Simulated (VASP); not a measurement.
A run of VASP 6.6.1:

The input POSCAR:

```
Cl
1.0
    9.6548940000      0.0000000000      0.0000000000
    0.0000000000      9.6548940000      0.0000000000
    0.0000000000      0.0000000000      9.6548940000
Cl
24
Direct
    0.1852946288      0.5405652304      0.6548181679
    0.1576816897      0.3376215213      0.6234765498
    0.3336856935      0.3210703297      1.1728559630
    0.3250165149      0.3062384735      0.9746248897
    0.3014947652      0.8189421862      0.8166324768
    0.1869932492      0.9936307949      0.8452086579
    0.9222783803      0.7314425202      0.9364991475
    0.8856337522      0.7910495962      0.7357615734
    0.5446874922      0.3661044855      0.5583593150
    0.5656716687      0.5752108723      0.5423259955
    0.8918275022      0.6596033058      0.3302159506
    0.9613052199      0.4514394462      0.3412466258
    0.2678952250      0.9762302932      0.3168962808
    0.2648397797      0.7920231957      0.4109418498
    0.9557536313      0.1276036795      0.3260004719
    0.9894774609      0.0799180188      0.5255365828
    0.6333575490      0.8870320068      0.5404098688
    0.6166924256      0.8930289654      0.3385951208
    0.9502331149      0.4115425814      0.9779599859
    0.9737755795      0.2059887970      0.9913003706
    0.6250508809      0.0604460287      0.8036235302
    0.6118865728      0.0709381170      1.0169246809
    0.5561531799      0.6374487384      1.1003745872
    0.5417770511      0.6364233517      0.8966333551
```

Contents of INCAR.step1:

```
SYSTEM = Cl
PREC = Accurate ; ENCUT = 440
ISMEAR = -1 ; SIGMA = 0.05
LREAL = .FALSE. ; LASPH = .TRUE.
NELM = 120 ; NBANDS = 102
GGA = PE ; ALGO = Normal
EDIFF = 1E-5 ; LWAVE = .TRUE.
LCHARG = .FALSE. ; GGA_COMPAT = .FALSE.
```

Contents of INCAR.step2:

```
SYSTEM = Cl
PREC = Accurate ; ENCUT = 440
EDIFF = 1E-6 ; ISMEAR = -1
SIGMA = 0.05 ; LREAL = .FALSE.
LASPH = .TRUE. ; NELM = 120
ALGO = Normal ; ISIF = 2
LWAVE = .FALSE. ; LCHARG = .FALSE.
METAGGA = R2SCAN ; LMIXTAU = .TRUE.
IVDW = 12 ; VDW_S6 = 1.0
VDW_S8 = 0.78981345 ; VDW_A1 = 0.49484001
VDW_A2 = 5.73083694 ; NBANDS = 102
ISTART = 1 ; GGA_COMPAT = .FALSE.
```

Contents of KPOINTS:

```
Automatic mesh
0
G
  1 1 1
  0 0 0
```

Potentials or basis: VASP PAW PBE potentials, release 64 (Cl).

Run with:

```sh
$ cat potpaw_PBE.64/Cl/POTCAR > POTCAR
$ cp INCAR.step1 INCAR
$ mpirun -np 1 vasp_gam > vasp.out
$ cp INCAR.step2 INCAR
$ mpirun -np 1 vasp_gam > vasp.out
```

Hardware: 1 thread of Intel Xeon 8481C, with other jobs on the host.

Q: Estimate the wall time of this run.

A: It took 6.4 min on 1 thread of Intel Xeon 8481C, with other jobs on the host, peak memory 0.77 GiB. Counts: k points 1.
